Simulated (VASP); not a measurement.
# Al3In (Fm-3m) in VASP: notebook

Runs on Al3In. Level: PBE. Tasks: single point.

Everything below comes from runs of VASP 6.6.1. Logs are shortened: lines on timing, memory, paths and dates and some standing lists are left out, and cuts for length are marked.

## Step 1: The cell of the first run

It takes space group Fm-3m (No. 225, cubic). The conventional cell has a = 6.838 Å, b = 6.838 Å, c = 6.838 Å, α = 90.00°, β = 90.00°, γ = 90.00°. Within 3.9 Å of Al (site symmetry m-3m) lie 8 Al at 2.96 Å and 6 In at 3.42 Å. Al (site symmetry -43m) has 10 Al at 2.96 to 3.42 Å and 4 In at 2.96 Å within 3.9 Å. In (site symmetry m-3m) has 14 Al at 2.96 to 3.42 Å within 3.9 Å.

The cell was generated, and may not be a known phase.

## Step 2: Single point, PBE

Contents of INCAR:

```
PREC = Accurate
ENCUT = 500
EDIFF = 1E-6
ISMEAR = 0
SIGMA = 0.1
LREAL = F
LASPH = T
NELM = 120
ALGO = Normal
ISIF = 2
LWAVE = F
LCHARG = F
GGA = PE
NBANDS = 19
GGA_COMPAT = F
```

Contents of KPOINTS:

```
regular mesh
0
Gamma
  4 4 4
```

Contents of POSCAR:

```
Al3In
1.0
    0.0000000000      3.4188555869      3.4188555869
    3.4188555869      0.0000000000      3.4188555869
    3.4188555869      3.4188555869      0.0000000000
Al In
3 1
Direct
    0.5000000000      0.5000000000      0.5000000000
    0.2500000000      0.2500000000      0.2500000000
    0.7500000000      0.7500000000      0.7500000000
    0.0000000000      0.0000000000      0.0000000000
```

Potentials or basis: VASP PAW PBE potentials, release 64 (Al, In_d).

Launch:

```console
$ cat potpaw_PBE.64/Al/POTCAR potpaw_PBE.64/In_d/POTCAR > POTCAR
$ mpirun -np 1 vasp_std > vasp.out
```

OUTCAR:

```text
PREC = Accurate
   ENCUT = 500
   EDIFF = 1E-6
   ISMEAR = 0
   LREAL = F
   LASPH = T
   NELM = 120
   ISIF = 2
   GGA = PE

 ion  position               nearest neighbor table
   1  0.500  0.500  0.500-   2 2.96   3 2.96   2 2.96   2 2.96   2 2.96   3 2.96   3 2.96   3 2.96
                             4 3.42   4 3.42   4 3.42   4 3.42   4 3.42   4 3.42
   2  0.250  0.250  0.250-   1 2.96   4 2.96   4 2.96   4 2.96   4 2.96   1 2.96   1 2.96   1 2.96

   3  0.750  0.750  0.750-   1 2.96   4 2.96   1 2.96   1 2.96   1 2.96   4 2.96   4 2.96   4 2.96

   4  0.000  0.000  0.000-   2 2.96   3 2.96   3 2.96   3 2.96   3 2.96   2 2.96   2 2.96   2 2.96
                             1 3.42   1 3.42   1 3.42   1 3.42   1 3.42   1 3.42

  LATTYP: Found a face centered cubic cell.
 ALAT       =     6.8377111738

  Lattice vectors:

 A1 = (   0.0000000000,   3.4188555869,   3.4188555869)
 A2 = (   3.4188555869,   0.0000000000,   3.4188555869)
 A3 = (   3.4188555869,   3.4188555869,   0.0000000000)

Analysis of symmetry for initial positions (statically):
=====================================================================
 Subroutine PRICEL returns:
 Original cell was already a primitive cell.

 Routine SETGRP: Setting up the symmetry group for a
 face centered cubic supercell.

 Subroutine GETGRP returns: Found 48 space group operations
 (whereof 48 operations were pure point group operations)
 out of a pool of 48 trial point group operations.

The static configuration has the point symmetry O_h .

Analysis of symmetry for dynamics (positions and initial velocities):
=====================================================================
 Subroutine PRICEL returns:
 Original cell was already a primitive cell.

 Routine SETGRP: Setting up the symmetry group for a
 face centered cubic supercell.

 Subroutine GETGRP returns: Found 48 space group operations
 (whereof 48 operations were pure point group operations)
 out of a pool of 48 trial point group operations.

The dynamic configuration has the point symmetry O_h .

 Subroutine INISYM returns: Found 48 space group operations
 (whereof 48 operations are pure point group operations),
 and found     1 'primitive' translations

----------------------------------------------------------------------------------------

                                     Primitive cell

  volume of cell :      79.9231

  direct lattice vectors                    reciprocal lattice vectors
     0.000000000  3.418855587  3.418855587    -0.146247768  0.146247768  0.146247768
     3.418855587  0.000000000  3.418855587     0.146247768 -0.146247768  0.146247768
     3.418855587  3.418855587  0.000000000     0.146247768  0.146247768 -0.146247768

  length of vectors
     4.834991939  4.834991939  4.834991939     0.253308565  0.253308565  0.253308565

  position of ions in fractional coordinates (direct lattice)
     0.500000000  0.500000000  0.500000000
     0.250000000  0.250000000  0.250000000
     0.750000000  0.750000000  0.750000000
     0.000000000  0.000000000  0.000000000

  ion indices of the primitive-cell ions
   primitive index   ion index
                 1           1
                 2           2
                 3           3
                 4           4

----------------------------------------------------------------------------------------

 KPOINTS: regular mesh

Automatic generation of k-mesh.
 Grid dimensions read from file:
 generate k-points for:    4    4    4

 Generating k-lattice:

  Cartesian coordinates                     Fractional coordinates (reciprocal lattice)
    -0.036561942  0.036561942  0.036561942     0.250000000  0.000000000  0.000000000
     0.036561942 -0.036561942  0.036561942     0.000000000  0.250000000  0.000000000
     0.036561942  0.036561942 -0.036561942     0.000000000  0.000000000  0.250000000

  Length of vectors
     0.063327141  0.063327141  0.063327141

  Shift w.r.t. Gamma in fractional coordinates (k-lattice)
     0.000000000  0.000000000  0.000000000

 Subroutine IBZKPT returns following result:
 ===========================================

 Found      8 irreducible k-points:

 Following reciprocal coordinates:
            Coordinates               Weight
  0.000000  0.000000  0.000000      1.000000
  0.250000  0.000000  0.000000      8.000000
  0.500000  0.000000  0.000000      4.000000
  0.250000  0.250000  0.000000      6.000000
  0.500000  0.250000  0.000000     24.000000
 -0.250000  0.250000  0.000000     12.000000
  0.500000  0.500000  0.000000      3.000000
 -0.250000  0.500000  0.250000      6.000000
   k-points           NKPTS =      8   k-points in BZ     NKDIM =      8   number of bands    NBANDS=     19
   number of dos      NEDOS =    301   number of ions     NIONS =      4
   total plane-waves  NPLWV =  46656
   dimension x,y,z NGX =    36 NGY =   36 NGZ =   36
   dimension x,y,z NGXF=    72 NGYF=   72 NGZF=   72
   ions per type =               3   1
   NGX,Y,Z   is equivalent  to a cutoff of  12.38, 12.38, 12.38 a.u.
   NGXF,Y,Z  is equivalent  to a cutoff of  24.76, 24.76, 24.76 a.u.
 SYSTEM =  unknown system
   PREC   = accura    normal or accurate (medium, high low for compatibility)
   ISTART =      0    job   : 0-new  1-cont  2-samecut
   ICHARG =      2    charge: 1-file 2-atom 10-const
   ISPIN  =      1    spin polarized calculation?
   LNONCOLLINEAR =      F non collinear calculations
   LSORBIT =      F    spin-orbit coupling
   LASPH  =      T    aspherical Exc in radial PAW
   ENCUT  =  500.0 eV  36.75 Ry    6.06 a.u.   8.82  8.82  8.82*2*pi/ulx,y,z
   NELM   =    120;   NELMIN=  2; NELMDL= -5     # of ELM steps
   EDIFF  = 0.1E-05   stopping-criterion for ELM
   LREAL  =      F    real-space projection
   EDIFFG = 0.1E-04   stopping-criterion for IOM
   NSW    =      0    number of steps for IOM
   IBRION =     -1    ionic relax: 0-MD 1-quasi-New 2-CG
   NFREE  =      0    steps in history (QN), initial steepest desc. (CG)
   ISIF   =      2    stress and relaxation
   ISYM   =      2    0-nonsym 1-usesym 2-fastsym
   POTIM  = 0.5000    time-step for ionic-motion
   TEBEG  =    0.0;   TEEND  =   0.0 temperature during run
   PSTRESS=    0.0 pullay stress
   NELECT =      22.0000    total number of electrons
   NUPDOWN=      -1.0000    fix difference up-down
   EMIN   =  10.00;   EMAX   =-10.00  energy-range for DOS
   EFERMI =   0.00;   METHOD = LEGACY
   ISMEAR =     0;   SIGMA  =   0.10  broadening in eV -4-tet -1-fermi 0-gaus
   EFERMI_NEDOS =   21; number of points for ismear=-14 and -15
   IALGO  =     38    algorithm
   IMIX   =      4    mixing-type and parameters
     AMIX     =   0.40;   BMIX     =  1.00
     AMIX_MAG =   1.60;   BMIX_MAG =  1.00
  volume/ion in A,a.u.               =      19.98       134.84
  Fermi-wavevector in a.u.,A,eV,Ry     =   1.064940  2.012444 15.430317  1.134096
  Thomas-Fermi vector in A             =   2.200475
   LORBIT       =      0    0 simple, 1 ext, 2 COOP (PROOUT), +10 PAW based schemes
   GGA     = PE    functional components
   LHFCALC =     F    Hartree Fock is set to
   AEXX    =    0.0000 exact exchange contribution
   IVDW    =     0    specifies the selected vdW correction
   LEPSILON=     F    determine dielectric tensor
   LRPA    =     F    only Hartree local field effects (RPA)
 non-spin polarized calculation
 Gauss-broadening in eV      SIGMA  =   0.10
  energy-cutoff  :      500.00
  volume of cell :       79.92
 maximum number of plane-waves:      2085
   NGX = 17   NGY = 17   NGZ = 17

 number of electron      21.9999992 magnetization

 Free energy of the ion-electron system (eV)
  ---------------------------------------------------
  ext. energy  EPLUGINS =         0.00000000
  ---------------------------------------------------
  free energy    TOTEN  =       -12.71658122 eV

  energy without entropy =      -12.69289088  energy(sigma->0) =      -12.70473605

 E-fermi :   7.3890     XC(G=0): -10.0500

 val. band max:        7.3254017788   @ k =   0.5000   0.2500   0.0000
 cond. band min:       7.4413660046   @ k =  -0.2500   0.5000   0.2500
 fundamental gap:      0.1159642258
 Fermi energy:         7.3889797887

 k-point     1 :       0.0000    0.0000    0.0000
  band No.  band energies     occupation
      1      -7.2475      2.00000
      2      -7.2475      2.00000
      3      -7.2475      2.00000
      4      -7.1839      2.00000
      5      -7.1839      2.00000
      6      -2.9648      2.00000
[... 11 lines left out ...]
     18      10.8350      0.00000
     19      11.1144      0.00000

 k-point     2 :       0.2500    0.0000    0.0000
  band No.  band energies     occupation
      1      -7.2496      2.00000
      2      -7.2406      2.00000
      3      -7.2406      2.00000
      4      -7.1841      2.00000
      5      -7.1841      2.00000
      6      -2.3517      2.00000
[... 11 lines left out ...]
     18      13.6642      0.00000
     19      13.7728      0.00000

 k-point     3 :       0.5000    0.0000    0.0000
  band No.  band energies     occupation
      1      -7.2525      2.00000
      2      -7.2353      2.00000
      3      -7.2353      2.00000
      4      -7.1827      2.00000
      5      -7.1827      2.00000
      6      -0.6262      2.00000
[... 11 lines left out ...]
     18      12.5045      0.00000
     19      12.5045      0.00000

 k-point     4 :       0.2500    0.2500    0.0000
  band No.  band energies     occupation
      1      -7.2576      2.00000
      2      -7.2333      2.00000
      3      -7.2333      2.00000
      4      -7.1933      2.00000
      5      -7.1784      2.00000
      6      -2.1476      2.00000
[... 11 lines left out ...]
     18      11.6385      0.00000
     19      11.8013      0.00000

 k-point     5 :       0.5000    0.2500    0.0000
  band No.  band energies     occupation
      1      -7.2549      2.00000
      2      -7.2318      2.00000
      3      -7.2263      2.00000
      4      -7.1949      2.00000
      5      -7.1785      2.00000
      6      -0.7202      2.00000
[... 11 lines left out ...]
     18      13.5420      0.00000
     19      14.8786      0.00000

 k-point     6 :      -0.2500    0.2500    0.0000
  band No.  band energies     occupation
      1      -7.2449      2.00000
      2      -7.2409      2.00000
      3      -7.2322      2.00000
      4      -7.1857      2.00000
      5      -7.1854      2.00000
      6      -1.3291      2.00000
[... 11 lines left out ...]
     18      14.0392      0.00000
     19      14.4476      0.00000

 k-point     7 :       0.5000    0.5000    0.0000
  band No.  band energies     occupation
      1      -7.2680      2.00000
      2      -7.2186      2.00000
      3      -7.2186      2.00000
      4      -7.2056      2.00000
      5      -7.1729      2.00000
      6       0.2218      2.00000
[... 11 lines left out ...]
     18      13.8042      0.00000
     19      13.8311      0.00000

 k-point     8 :      -0.2500    0.5000    0.2500
  band No.  band energies     occupation
      1      -7.2440      2.00000
      2      -7.2440      2.00000
      3      -7.2186      2.00000
      4      -7.1973      2.00000
      5      -7.1797      2.00000
      6       0.7637      2.00000
[... 11 lines left out ...]
     18      14.3220      0.00000
     19      14.3220      0.00000

------------------------ aborting loop because EDIFF is reached ----------------------------------------

  FORCE on cell =-STRESS in cart. coord.  units (eV):
  Direction    XX          YY          ZZ          XY          YZ          ZX
  --------------------------------------------------------------------------------------
  -------------------------------------------------------------------------------------
  Total       -0.1737871     -0.1737871     -0.1737871     -0.0000000     -0.0000000     -0.0000000
  in kB       -3.4838203     -3.4838203     -3.4838203     -0.0000000     -0.0000000     -0.0000000
  external PRESSURE =      -3.4838203 kB  Pullay stress =       0.0000000 kB

 VOLUME and BASIS-vectors are now :
 -----------------------------------------------------------------------------
  energy-cutoff  :      500.00
  volume of cell :       79.92
      direct lattice vectors                 reciprocal lattice vectors
     0.000000000  3.418855587  3.418855587    -0.146247768  0.146247768  0.146247768
     3.418855587  0.000000000  3.418855587     0.146247768 -0.146247768  0.146247768
     3.418855587  3.418855587  0.000000000     0.146247768  0.146247768 -0.146247768

 POSITION                                       TOTAL-FORCE (eV/Angst)
 -----------------------------------------------------------------------------------
      3.41886      3.41886      3.41886        -0.000000     -0.000000     -0.000000
      1.70943      1.70943      1.70943         0.000000      0.000000      0.000000
      5.12828      5.12828      5.12828        -0.000000     -0.000000     -0.000000
      0.00000      0.00000      0.00000        -0.000000     -0.000000     -0.000000
 -----------------------------------------------------------------------------------
    total drift:                               -0.000000      0.000000      0.000000

  FREE ENERGIE OF THE ION-ELECTRON SYSTEM (eV)
  ---------------------------------------------------
  free  energy   TOTEN  =       -12.7165812196 eV

  energy  without entropy=      -12.6928908771  energy(sigma->0) =      -12.70473605
```

It took 7.4 s on 1 thread of Intel Xeon 8481C, shared host; peak memory 0.2 GiB.

Results:

```
Free energy            : -12.7166 eV
Pressure               : -0.3 GPa
Band gap on the k mesh : zero (bands 11 and 12 overlap by 2.09 eV)
```

Caveat: the k points lie up to 0.40 Å⁻¹ apart, too coarse for converged energies and pressures of a metal; spin-orbit coupling is left out, which moves the levels of the heavy elements.

## Step 3: Single point, PBE

This run uses another cell than the first one, of 23.21 Å³/atom.

Contents of INCAR:

```
SYSTEM = Al3In
PREC     = Accurate       ! precision mode
ENCUT    = 500            ! plane-wave cutoff, eV
EDIFF    = 1E-6           ! SCF threshold, eV
ISMEAR   = 0              ! smearing method
SIGMA    = 0.1            ! smearing width, eV
LREAL    = .False.        ! projectors in reciprocal space
LASPH    = .True.         ! aspherical terms in the spheres
NELM     = 120            ! most SCF steps
ALGO     = Normal         ! electronic algorithm
ISIF     = 2              ! what is computed and relaxed
LWAVE    = .False.        ! write WAVECAR
LCHARG   = .False.        ! write CHGCAR
GGA      = PE             ! functional
NBANDS   = 19             ! bands
GGA_COMPAT= .False.
```

Contents of KPOINTS:

```
Automatic mesh
0
Gamma
  4 4 4
  0 0 0
```

Contents of POSCAR:

```
Al3In
1.0
    0.0000000000      3.5940663200      3.5940663200
    3.5940663200      0.0000000000      3.5940663200
    3.5940663200      3.5940663200      0.0000000000
Al In
3 1
Direct
    0.5000000000      0.5000000000      0.5000000000
    0.2500000000      0.2500000000      0.2500000000
    0.7500000000      0.7500000000      0.7500000000
    0.0000000000      0.0000000000      0.0000000000
```

Potentials or basis: VASP PAW PBE potentials, release 64 (Al, In_d).

Launch:

```console
$ cat potpaw_PBE.64/Al/POTCAR potpaw_PBE.64/In_d/POTCAR > POTCAR
$ mpirun -np 1 vasp_std > vasp.out
```

Run time: 9.7 s. Hardware: 1 thread of Intel Xeon 8481C, shared host; peak memory 0.23 GiB.

The run converged. Its results:

| Quantity | Value |
| --- | --- |
| Free energy | -12.4103 eV |
| Pressure | -6.3 GPa |
| Band gap on the k mesh | zero (bands 11 and 12 overlap by 1.54 eV) |

Levels at points of the mesh, in eV from the Fermi level:
```tsv
k point	band 9	band 10	band 11	band 12	band 13	band 14
(0.00, 0.00, 0.00)	-0.48	-0.48	-0.48	-0.26	-0.26	-0.26
(0.50, 0.00, 0.00)	-1.82	-1.23	-1.23	-1.05	-1.05	3.62
(0.50, 0.50, 0.00)	-3.54	-3.31	-3.31	4.11	4.11	4.14
```

Caveat: the k points lie up to 0.38 Å⁻¹ apart, too coarse for converged energies and pressures of a metal; spin-orbit coupling is left out, which moves the levels of the heavy elements.

The gap in the log of VASP goes by the Fermi energy; the results here count the filled bands.